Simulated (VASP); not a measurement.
# Zn16Se15 (a cell with a defect) in VASP: single point with HSE06

Aim: the single point of Zn16Se15 (a cell with a defect) with HSE06.

All numbers are computed with VASP 6.6.1; they aren't measurements. Logs are shortened: lines on timing, memory, paths and dates and some standing lists are left out, and cuts for length are marked.

**1. The cell of the first run**

The cell holds a defect, 31 atoms: a = 9.812 Å, b = 9.812 Å, c = 9.812 Å, α = 109.47°, β = 109.47°, γ = 109.47°.

**2. Single point, HSE06**

Input file POSCAR:

```
Zn16Se15
1.0
   -5.6648850000      5.6648850000     -5.6648850000
    5.6648850000      5.6648850000      5.6648850000
    5.6648850000     -5.6648850000     -5.6648850000
Zn Se
16 15
Direct
   -0.0182815300     -0.0148047900      0.0465816600
   -0.0128994700      0.2416530600      0.7477989100
   -0.0128854000      0.4982102200      0.4913127400
   -0.0186136400      0.7982230500      0.2347802600
    0.2386269500     -0.0096077800      0.7480219900
    0.2778779000      0.2810373200      0.5306999100
    0.2387019800      0.4985844600      0.2401929400
    0.2512498100      0.7542400500      0.0040326500
    0.4951945500     -0.0096299000      0.4914331500
    0.4953397100      0.2418545800      0.2401519000
    0.4961594000      0.4994693800     -0.0005515600
    0.4961204800      0.7498712800      0.7492776100
    0.7962279000     -0.0154156700      0.2344899600
    0.7510312000      0.2544363800      0.0040676500
    0.7468216900      0.4993654200      0.7492047700
    0.7510359200      0.7542833900      0.5040581800
    0.4967145500      0.2450094100      0.4946794400
   -0.0065899600      0.2346774700      0.0018200300
   -0.0017756100      0.4990048300      0.7486699000
   -0.0066593400      0.7521377600      0.4842686900
    0.2313268300     -0.0034168900      0.0018919400
    0.2417648500      0.2449199600      0.7494625000
    0.2418170500      0.4998340000      0.4946468400
    0.2311288600      0.7523019800      0.2462612000
    0.4958495200      0.0013191500      0.7487259100
    0.4957857200      0.4990070000      0.2509234700
    0.5029436400      0.7529467900      0.0026825800
    0.7489548200     -0.0035578600      0.4840832400
    0.7490440800      0.2342946900      0.2461919300
    0.7495855200      0.5060170800      0.0025042000
    0.7493813200      0.7525727600      0.7555192400
```

Input file INCAR.step1:

```
SYSTEM = Zn16Se15
ALGO = Normal
EDIFF = 1E-5
ENCUT = 400
GGA = PE
GGA_COMPAT = .FALSE.
ISIF = 2
ISMEAR = -1
LASPH = .TRUE.
LCHARG = .FALSE.
LREAL = Auto
LWAVE = .TRUE.
NBANDS = 162
NELM = 120
PREC = Accurate
SIGMA = 0.01
```

Input file INCAR.step2:

```
SYSTEM = Zn16Se15
ALGO = Normal
EDIFF = 1E-6
ENCUT = 400
GGA = PE
GGA_COMPAT = .FALSE.
HFSCREEN = 0.2079
ISIF = 2
ISMEAR = -1
ISTART = 1
LASPH = .TRUE.
LCHARG = .FALSE.
LHFCALC = .TRUE.
LREAL = Auto
LWAVE = .FALSE.
NBANDS = 162
NELM = 120
PREC = Accurate
PRECFOCK = Fast
SIGMA = 0.01
```

Input file KPOINTS:

```
Automatic mesh
0
Gamma
  1 1 1
  0.25 0.25 0.25
```

Potentials or basis: VASP PAW PBE potentials, release 64 (Zn, Se).

On the command line:

```bash
cat potpaw_PBE.64/Zn/POTCAR potpaw_PBE.64/Se/POTCAR > POTCAR
cp INCAR.step1 INCAR
mpirun -np 1 vasp_std > vasp.out
cp INCAR.step2 INCAR
mpirun -np 1 vasp_std > vasp.out
```

OUTCAR:

```text
SYSTEM = Zn16Se15
   EDIFF = 1E-6
   ENCUT = 400
   GGA = PE
   HFSCREEN = 0.2079
   ISIF = 2
   ISMEAR = -1
   ISTART = 1
   LASPH = .TRUE.
   LHFCALC = .TRUE.
   LREAL = Auto
   NELM = 120
   PREC = Accurate
   PRECFOCK = Fast

 ion  position               nearest neighbor table
   1  0.982  0.985  0.047-  31 2.53  18 2.60  21 2.60  13 2.99   4 3.01
   2  0.987  0.242  0.748-  28 2.45  22 2.48  19 2.49  18 2.50
   3  0.987  0.498  0.491-  29 2.45  23 2.48  19 2.49  20 2.50
   4  0.981  0.798  0.235-  30 2.54  20 2.61  24 2.61  13 2.98   1 3.01
   5  0.239  0.990  0.748-  20 2.45  22 2.48  25 2.49  21 2.50
   6  0.278  0.281  0.531-  23 2.41  22 2.41  17 2.41
   7  0.239  0.499  0.240-  18 2.45  23 2.48  26 2.49  24 2.50
   8  0.251  0.754  0.004-  24 2.46  21 2.46  27 2.48  19 2.50
   9  0.495  0.990  0.491-  24 2.45  17 2.48  25 2.49  28 2.50
  10  0.495  0.242  0.240-  21 2.45  17 2.48  26 2.49  29 2.50
  11  0.496  0.499  0.999-  27 2.45  30 2.46  26 2.47  22 2.48
  12  0.496  0.750  0.749-  27 2.45  31 2.46  25 2.47  23 2.48
  13  0.796  0.985  0.234-  27 2.54  28 2.61  29 2.61   4 2.98   1 2.99
  14  0.751  0.254  0.004-  29 2.45  18 2.46  30 2.48  25 2.50
  15  0.747  0.499  0.749-  30 2.46  31 2.46  19 2.47  17 2.48
  16  0.751  0.754  0.504-  28 2.45  20 2.46  31 2.48  26 2.50
  17  0.497  0.245  0.495-   6 2.41  15 2.48  10 2.48   9 2.48
  18  0.993  0.235  0.002-   7 2.45  14 2.46   2 2.50   1 2.60
  19  0.998  0.499  0.749-  15 2.47   2 2.49   3 2.49   8 2.50
[... 10 lines left out ...]
  30  0.750  0.506  0.003-  15 2.46  11 2.46  14 2.48   4 2.54
  31  0.749  0.753  0.756-  15 2.46  12 2.46  16 2.48   1 2.53

  LATTYP: Found a body centered cubic cell.
 ALAT       =    11.3297700000

  Lattice vectors:

 A1 = (  -5.6648850000,   5.6648850000,  -5.6648850000)
 A2 = (   5.6648850000,   5.6648850000,   5.6648850000)
 A3 = (   5.6648850000,  -5.6648850000,  -5.6648850000)

Analysis of symmetry for initial positions (statically):
=====================================================================
 Subroutine PRICEL returns:
 Original cell was already a primitive cell.

 Routine SETGRP: Setting up the symmetry group for a
 body centered cubic supercell.

 Subroutine GETGRP returns: Found  1 space group operations
 (whereof  1 operations were pure point group operations)
 out of a pool of 48 trial point group operations.

The static configuration has the point symmetry C_1 .

Analysis of symmetry for dynamics (positions and initial velocities):
[... 157 lines left out ...]
   NUPDOWN=      -1.0000    fix difference up-down
   EMIN   =  10.00;   EMAX   =-10.00  energy-range for DOS
   EFERMI =   0.00;   METHOD = LEGACY
   ISMEAR =    -1;   SIGMA  =   0.01  broadening in eV -4-tet -1-fermi 0-gaus
   EFERMI_NEDOS =   21; number of points for ismear=-14 and -15
   IALGO  =     38    algorithm
   IMIX   =      1    mixing-type and parameters
     AMIX     =   0.40;   BMIX     =  1.00
     AMIX_MAG =   1.60;   BMIX_MAG =  1.00
  volume/ion in A,a.u.               =      23.46       158.30
  Fermi-wavevector in a.u.,A,eV,Ry     =   1.193842  2.256034 19.391815  1.425258
  Thomas-Fermi vector in A             =   2.329846
   LORBIT       =      0    0 simple, 1 ext, 2 COOP (PROOUT), +10 PAW based schemes
   GGA     = PE    functional components
   LHFCALC =     T    Hartree Fock is set to
   PRECFOCK=fast      Normal, Fast or Accurate (Low or Medium for compatibility)
   ENCUT4O =  -1.0   cutoff for four orbital integrals eV
   NKREDX  =     1    reduce k-point grid by
   NKREDY  =     1    reduce k-point grid by
   NKREDZ  =     1    reduce k-point grid by
   AEXX    =    0.2500 exact exchange contribution
   HFSCREEN=    0.2079 screening length (either q_TF or 0.3 A-1)
   HFSCREENC=   0.2079 screening length for correlation (either q_TF or 0.3 A-1)
   ENCUTFOCK=  -1.0 apply spherical cutoff to Coloumb kernel
   IVDW    =     0    specifies the selected vdW correction
   LEPSILON=     F    determine dielectric tensor
   LRPA    =     F    only Hartree local field effects (RPA)
 non-spin polarized calculation
  energy-cutoff  :      400.00
  volume of cell :      727.17
 maximum number of plane-waves:     13172
 NGX is ok and might be reduce to    64
  NGX = 36; NGY = 36; NGZ = 36

 number of electron     282.0000000 magnetization

 Free energy of the ion-electron system (eV)
  ---------------------------------------------------
  ext. energy  EPLUGINS =         0.00000000
  ---------------------------------------------------
  free energy    TOTEN  =      -110.20504794 eV

  energy without entropy =     -110.20504794  energy(sigma->0) =     -110.20504794

 E-fermi :   0.6506     XC(G=0):  -7.6469

 val. band max:        0.3703223286   @ k =   0.2500   0.2500   0.2500
 cond. band min:       3.8405190258   @ k =   0.2500   0.2500   0.2500
 fundamental gap:      3.4701966972
 Fermi energy:         0.6506244059

 k-point     1 :       0.2500    0.2500    0.2500
  band No.  band energies     occupation
      1     -13.1984      2.00000
      2     -13.1023      2.00000
      3     -13.1006      2.00000
      4     -12.9998      2.00000
      5     -12.6739      2.00000
      6     -12.6729      2.00000
[... 145 lines left out ...]
    152       5.5870      0.00000
    153       5.5875      0.00000
 [bands above 153 left out]

------------------------ aborting loop because EDIFF is reached ----------------------------------------

  FORCE on cell =-STRESS in cart. coord.  units (eV):
  Direction    XX          YY          ZZ          XY          YZ          ZX
  --------------------------------------------------------------------------------------
  -------------------------------------------------------------------------------------
  Total       -5.5287744     -5.4990399     -5.5140851      2.0413148     -2.0178558     -2.0724664
  in kB      -12.1816514    -12.1161369    -12.1492861      4.4976667     -4.4459793     -4.5663038
  external PRESSURE =     -12.1490248 kB  Pullay stress =       0.0000000 kB

 VOLUME and BASIS-vectors are now :
 -----------------------------------------------------------------------------
  energy-cutoff  :      400.00
  volume of cell :      727.17
      direct lattice vectors                 reciprocal lattice vectors
    -5.664885000  5.664885000 -5.664885000     0.000000000  0.088263045 -0.088263045
     5.664885000  5.664885000  5.664885000     0.088263045  0.088263045  0.000000000
     5.664885000 -5.664885000 -5.664885000     0.088263045  0.000000000 -0.088263045

 POSITION                                       TOTAL-FORCE (eV/Angst)
 -----------------------------------------------------------------------------------
      0.28358     10.87846     -0.24418        -0.096805      0.105512      0.085219
      0.01332      2.72455     -8.45907        -0.006800      0.003041      0.003784
      0.01364      5.63096     -5.55282        -0.007640     -0.003510     -0.003233
      0.29240      8.75128     -2.36760        -0.102891     -0.092598     -0.113037
      8.49612      2.72479      0.02121        -0.005061      0.004308      0.004573
      3.02425      0.15984     -2.98846         0.050361      0.054478     -0.057485
[... 23 lines left out ...]
     -1.36560      7.09866     -1.39397         0.024710      0.018339      0.026517
      4.29801      4.22847     -4.26185         0.024746     -0.030729     -0.016773
 -----------------------------------------------------------------------------------
    total drift:                                0.015798     -0.011459      0.026866

  FREE ENERGIE OF THE ION-ELECTRON SYSTEM (eV)
  ---------------------------------------------------
  free  energy   TOTEN  =      -110.2050479352 eV

  energy  without entropy=     -110.2050479352  energy(sigma->0) =     -110.20504794
```

OSZICAR.step1:

```text
N       E                     dE             d eps       ncg     rms          rms(c)
DAV:   1     0.226350462342E+04    0.22635E+04   -0.10502E+05   324   0.166E+03
DAV:   2     0.300113340363E+03   -0.19634E+04   -0.19048E+04   324   0.425E+02
DAV:   3    -0.658518234974E+02   -0.36597E+03   -0.35508E+03   350   0.165E+02
DAV:   4    -0.933653838022E+02   -0.27514E+02   -0.27255E+02   352   0.441E+01
DAV:   5    -0.939764604043E+02   -0.61108E+00   -0.60927E+00   360   0.608E+00    0.177E+01
DAV:   6    -0.890287554316E+02    0.49477E+01   -0.11360E+01   448   0.357E+01    0.135E+01
DAV:   7    -0.891421328877E+02   -0.11338E+00   -0.11871E+01   360   0.784E+00    0.510E+00
DAV:   8    -0.890567908301E+02    0.85342E-01   -0.10642E+00   400   0.105E+01    0.199E+00
DAV:   9    -0.890682198295E+02   -0.11429E-01   -0.21913E-01   368   0.464E+00    0.559E-01
DAV:  10    -0.890667849842E+02    0.14348E-02   -0.25170E-02   392   0.178E+00    0.280E-01
DAV:  11    -0.890684848484E+02   -0.16999E-02   -0.15646E-02   360   0.569E-01    0.191E-01
DAV:  12    -0.890690559315E+02   -0.57108E-03   -0.72105E-03   416   0.816E-01    0.904E-02
DAV:  13    -0.890688052923E+02    0.25064E-03   -0.16511E-03   376   0.343E-01    0.380E-02
DAV:  14    -0.890687614410E+02    0.43851E-04   -0.34938E-04   400   0.129E-01    0.179E-02
DAV:  15    -0.890687880307E+02   -0.26590E-04   -0.16559E-04   384   0.630E-02    0.189E-02
DAV:  16    -0.890687867075E+02    0.13233E-05   -0.39242E-05   280   0.515E-02
   1 F= -.89068787E+02 E0= -.89068787E+02  d E =-.142510E-10
```

Wall time 72 min (1 thread of Intel Xeon 8259CL, shared host); peak memory 0.83 GiB.

What came out:

```yaml
Free_energy: -110.2050 eV
Pressure: -1.2 GPa
Largest_force: 0.182 eV/Å
Band_gap_on_the_k_mesh: 3.47 eV
```

Forces in eV/Å, atoms in the order of the input:
```
Zn  -0.097  0.106  0.085
Zn  -0.007  0.003  0.004
Zn  -0.008 -0.004 -0.003
Zn  -0.103 -0.093 -0.113
Zn  -0.005  0.004  0.005
Zn   0.050  0.054 -0.057
Zn  -0.005 -0.006 -0.004
Zn   0.010 -0.007  0.007
Zn   0.002 -0.003  0.006
Zn   0.002 -0.006  0.004
Zn   0.013  0.002 -0.017
Zn   0.012  0.015 -0.003
Zn   0.114 -0.100  0.101
Zn  -0.009 -0.007 -0.011
Zn  -0.002  0.017 -0.017
Zn  -0.009  0.009  0.007
Se   0.019 -0.021  0.018
Se   0.039 -0.013  0.003
Se   0.005 -0.011  0.013
Se   0.036  0.005  0.016
Se  -0.001 -0.013 -0.037
Se  -0.016  0.018  0.020
Se  -0.015 -0.022 -0.016
Se   0.003  0.035  0.022
Se  -0.010 -0.006  0.002
Se  -0.009  0.000  0.008
Se  -0.025  0.022 -0.021
Se  -0.017  0.005 -0.024
Se  -0.017  0.026 -0.004
Se   0.025  0.018  0.027
Se   0.025 -0.031 -0.017
```

Levels at points of the mesh, in eV from the valence-band top:
```csv
k point,band 139,band 140,band 141,band 142,band 143,band 144
"(0.25, 0.25, 0.25)",-0.02,-0.02,0.00,3.47,3.49,3.77
```

Caveat: the k points lie up to 0.78 Å⁻¹ apart; the PAW data sets were made with another functional, which shifts forces and pressure a little.
